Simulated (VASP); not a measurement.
MgSe: single point with PBE

Crystal: MgSe.

```
Mg Se
1.0
     0.00000    2.96893    2.96893
     2.96893    0.00000    2.96893
     2.96893    2.96893    0.00000
Mg Se
1 1
Direct
  0.00000 0.00000 0.00000
  0.25000 0.25000 0.25000
```

* Program: VASP 6.6.1
* Task: single point
* Functional: PBE
* Potentials or basis: VASP PAW PBE potentials, release 64 (Mg, Se)
* Cutoff: 600 eV
* k mesh: 5 × 5 × 5
* Occupations: gaussian, width 0.01 eV
* Spin: no spin polarisation
* Dipole correction: no
* Further INCAR settings: ALGO = Normal; EDIFF = 1e-06; NBANDS = 11

```json
{
 "Pressure": "1.4 GPa",
 "Band gap on the k mesh": "2.66 eV, direct"
}
```

Levels at points of the mesh, in eV from the valence-band top:
| k point | band 2 | band 3 | band 4 | band 5 | band 6 | band 7 |
| --- | --- | --- | --- | --- | --- | --- |
| (0.00, 0.00, 0.00) | 0.00 | 0.00 | 0.00 | 2.66 | 7.12 | 7.12 |

It took 11 s on 1 thread of AMD EPYC 9R45 (Zen 5), with other jobs on the host, peak memory 0.17 GiB.

A hybrid or GW would open this gap; PBE tends to underestimate it.
